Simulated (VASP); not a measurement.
HfSiW3, 10 atoms in the cell. The structure is hexagonal, space group P6_3/mmc (No. 194). Conventional cell: a = 4.444 Å, b = 4.444 Å, c = 9.759 Å, α = 90.00°, β = 90.00°, γ = 120.00°. Hf (site symmetry -6m2) has 2 Si at 2.44 Å and 9 W at 2.57 to 3.06 Å within 3.2 Å. Si (site symmetry -3m) has 2 Hf at 2.44 Å and 6 W at 2.68 Å within 3.2 Å. W (site symmetry 3m) has 3 Si at 2.68 Å and 8 W at 2.99 to 3.35 Å and 3 Hf at 3.06 Å within 3.5 Å. W (site symmetry -6m2) has 3 Hf at 2.57 Å and 8 W at 3.06 to 3.21 Å within 3.4 Å. The cell was generated, and may not be a known phase.

| Quantity | Value |
| --- | --- |
| Program | VASP 6.6.1 |
| Task | single point |
| Functional | PBE |
| Potentials or basis | VASP PAW PBE potentials, release 64 (Hf_pv, Si, W_sv) |
| Cutoff | 500 eV |
| k mesh | 4 × 4 × 2 |
| Occupations | gaussian, width 0.2 eV |
| Spin | no spin polarisation |
| Dipole correction | no |
| Further INCAR settings | ALGO = Normal; EDIFF = 1e-06; NBANDS = 67 |

Potentials or basis: VASP PAW PBE potentials, release 64 (Hf_pv, Si, W_sv).

Launch:

```bash
$ cat potpaw_PBE.64/Hf_pv/POTCAR potpaw_PBE.64/Si/POTCAR potpaw_PBE.64/W_sv/POTCAR > POTCAR
$ mpirun -np 1 vasp_std > vasp.out
```

Hardware: 1 thread of Intel Xeon 8481C (shared host).

Task: Estimate the wall time of this run.

Result: Wall time 2 min on 1 thread of Intel Xeon 8481C (shared host), peak memory 0.29 GiB. Counts: scf iterations 15, k points 8.
